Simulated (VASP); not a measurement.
W: single point with PBEsol

The system is W.

```
CELL_PARAMETERS angstrom
3.15638 0.00000 0.00000
0.00000 3.15638 0.00000
0.00000 0.00000 3.15638
ATOMIC_POSITIONS crystal
W 0.00000 0.00000 0.00000
W 0.50000 0.50000 0.50000
```

- Program: VASP 6.6.1
- Task: single point
- Functional: PBEsol
- Potentials or basis: VASP PAW PBE potentials, release 64 (W_sv)
- Cutoff: 500 eV
- k mesh: 7 × 7 × 7
- Occupations: fermi-dirac, width 0.05 eV
- Spin: no spin polarisation
- Dipole correction: no
- Further INCAR settings: ALGO = Normal; EDIFF = 1e-06; NBANDS = 21

* Pressure: 0.6 GPa
* Band gap on the k mesh: zero (bands 14 and 15 overlap by 0.33 eV)

Levels at points of the mesh, in eV from the Fermi level:
```
           k point  band 12  band 13  band 14  band 15  band 16  band 17
(0.00, 0.00, 0.00)    -1.30    -1.30    -1.30     2.21     2.21     5.18
```

Wall time 17 s on 1 thread of Intel(R) Xeon(R) Processor (Emerald Rapids) (shared host), peak memory 0.14 GiB.

Caveat: the PAW data sets were made with another functional, which shifts forces and pressure a little; spin-orbit coupling is left out, which moves the levels of the heavy elements.
